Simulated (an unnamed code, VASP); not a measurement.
# Two plane-wave programs on MgO

```xyz
2
Lattice="0.0000 2.1782 2.1782 2.1782 0.0000 2.1782 2.1782 2.1782 0.0000" Properties=species:S:1:pos:R:3 pbc="T T T"
Mg    0.0000    0.0000    0.0000
O     2.1782    2.1782    2.1782
```

Alike in both runs: task single point; functional PBE; k mesh 8 × 8 × 8; no spin polarisation.

|  | VASP | unnamed code |
| --- | --- | --- |
| version | VASP 6.6.1 | unnamed code |
| potentials or method | VASP PAW PBE potentials, release 64 (Mg_sv, O) | PAW, plane waves, scalar-relativistic |
| plane-wave cutoff (eV) | 840 | 420 |
| occupations | gaussian, width 0.01 eV | fixed |
| valence electrons in the cell | 16 | 16 |

|  | VASP | unnamed code | unnamed code less VASP |
| --- | --- | --- | --- |
| pressure (GPa) | -9.3 | -9.2 | +0.06 |

Time and hardware:

|  | VASP | unnamed code |
| --- | --- | --- |
| wall time | not given | 0.71 s |
| run on | 1 core | 2 threads |
| processor | Intel Xeon Platinum 8375C (Ice Lake) | Arm Neoverse N1 |
| launch command | `mpirun -np 1 vasp_std > vasp.out` | `dft run input.yaml --threads 2 --pin off --max-ram 5120MiB --backend cpu --events-out ev --progress --plain --runs-dir out` |

Each run was timed once on a host shared with other jobs, which can slow it. A time includes anything else that the run computed. The unnamed code was a development build. These times show the scale of the cost.
